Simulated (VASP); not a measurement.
A run of VASP 6.6.1 is set up as follows.

The input INCAR:

```
PREC     = Accurate       # precision mode
ENCUT    = 600            # plane-wave cutoff, eV
EDIFF    = 1E-7           # SCF threshold, eV
ISMEAR   = 0              # smearing method
SIGMA    = 0.05           # smearing width, eV
LREAL    = F              # projectors in reciprocal space
LASPH    = T              # aspherical terms in the spheres
NELM     = 150            # most SCF steps
ALGO     = Normal         # electronic algorithm
ISIF     = 4              # what is computed and relaxed
LWAVE    = F              # write WAVECAR
LCHARG   = F              # write CHGCAR
ISPIN    = 2              # spin polarisation
MAGMOM   = 0.05 0.05 0 0  # initial moments
LORBIT   = 11             # projections on sites
LMAXMIX  = 4              # l up to which the mixer works
GGA      = PE             # functional
IBRION   = 2              # ionic algorithm
NSW      = 60             # ionic steps
EDIFFG   = -0.01          # ionic threshold
```

KPOINTS

```
regular mesh
0
Gamma
  10 10 6
```

File POSCAR:

```
MoS
1.0
    3.8915268996      0.0000000000      0.0000000000
   -1.9457634498      3.3701611546      0.0000000000
    0.0000000000      0.0000000000      5.2990917896
Mo S
2 2
Direct
    0.0000000000      0.0000000000      0.0000000000
    0.0000000000      0.0000000000      0.5000000000
    0.3333333333      0.6666666667      0.2500000000
    0.6666666667      0.3333333333      0.7500000000
```

Potentials or basis: VASP PAW PBE potentials, release 64 (Mo_sv, S).

Launch:

```bash
$ cat potpaw_PBE.64/Mo_sv/POTCAR potpaw_PBE.64/S/POTCAR > POTCAR
$ mpirun -np 1 vasp_std > vasp.out
```

(1) Estimate the band gap on the k mesh.

(2) Predict the net moment.

Results:

(1) zero (filled and empty bands overlap).

(2) 0.00 μB per cell.

Timing: the PBE cell relaxation behind this (4 atoms in its input) took 14 min on one MPI rank of virtual AMD Turin. The host was shared with other jobs, which can slow a run.
